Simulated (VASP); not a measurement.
Sn3GeP, 5 atoms in the cell. It takes space group Pm-3m (No. 221, cubic). The conventional cell has a = 5.156 Å, b = 5.156 Å, c = 5.156 Å, α = 90.00°, β = 90.00°, γ = 90.00°. Sn (site symmetry 4/mmm) has 2 P at 2.58 Å within 3.4 Å. Ge (site symmetry m-3m) has 12 Sn at 3.65 Å and 8 P at 4.46 Å within 4.8 Å. Within 3.4 Å of P (site symmetry m-3m) lie 6 Sn at 2.58 Å. The cell was generated, and may not be a known phase.

* Program: VASP 6.6.1
* Task: single point
* Functional: PBE
* Potentials or basis: VASP PAW PBE potentials, release 64 (Sn_d, Ge_d, P)
* Cutoff: 500 eV
* k mesh: 4 × 4 × 4
* Occupations: gaussian, width 0.2 eV
* Spin: no spin polarisation
* Dipole correction: no
* Further INCAR settings: ALGO = Normal; EDIFF = 1e-06; NBANDS = 38

Potentials or basis: VASP PAW PBE potentials, release 64 (Sn_d, Ge_d, P).

Command:

```console
$ cat potpaw_PBE.64/Sn_d/POTCAR potpaw_PBE.64/Ge_d/POTCAR potpaw_PBE.64/P/POTCAR > POTCAR
$ mpirun -np 1 vasp_std > vasp.out
```

Hardware: 1 thread of Intel Xeon 8481C (shared host).

Question: Estimate the wall time of this run.

Answer: Run time: 74 s on 1 thread of Intel Xeon 8481C, with other jobs on the host, peak memory 0.26 GiB. Counts: scf iterations 13, k points 10.
